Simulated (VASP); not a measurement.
Cd:

```
CELL_PARAMETERS angstrom
0.00000 2.91162 2.91162
2.91162 0.00000 2.91162
2.91162 2.91162 0.00000
ATOMIC_POSITIONS crystal
Cd 0.50000 0.50000 0.50000
Cd 0.75000 0.75000 0.75000
```

This isn't the form of Cd at room conditions, which is hcp.

| Property | Result |
| --- | --- |
| Program | VASP 6.6.1 |
| Task | relaxation of cell and atoms |
| Functional | PBEsol |
| Potentials or basis | VASP PAW PBE potentials, release 64 (Cd) |
| Cutoff | 500 eV |
| k mesh | 6 × 6 × 6 |
| Occupations | gaussian, width 0.1 eV |
| Spin | no spin polarisation |

At the start: pressure 17.7 GPa; volume 24.68 Å³/atom.

Task: Where does the relaxation end?

Result: Over 4 steps the energy falls by 359.7 meV/atom and the volume is 33.89 Å³/atom (+37.3 %); space group Fd-3m (No. 227, to 0.1 Å) before and after.

The path:
```csv
step,energy change (eV),largest force (eV/Å),pressure (GPa),volume (Å³)
1,0.0000,0.0000,17.73,49.37
2,-0.7042,0.0000,-1.17,71.56
3,-0.7185,0.0000,0.34,66.77
4,-0.7195,0.0000,-0.05,67.78
```

Final structure:
```
Cd
1.0
     0.00000    3.23607    3.23607
     3.23607    0.00000    3.23607
     3.23607    3.23607    0.00000
Cd
2
Direct
  0.50000 0.50000 0.50000
  0.75000 0.75000 0.75000
```

Caveat: the volume moved by over 15 % at a fixed basis, so the end points are rough; the PAW data sets were made with another functional, which shifts forces and pressure a little.

The PBEsol cell relaxation behind this (2 atoms in its input) took 23 s on one MPI rank of Intel Xeon 8481C. The command was `mpirun -np 1 vasp_std > vasp.out`. The host was shared, so the time is rough.
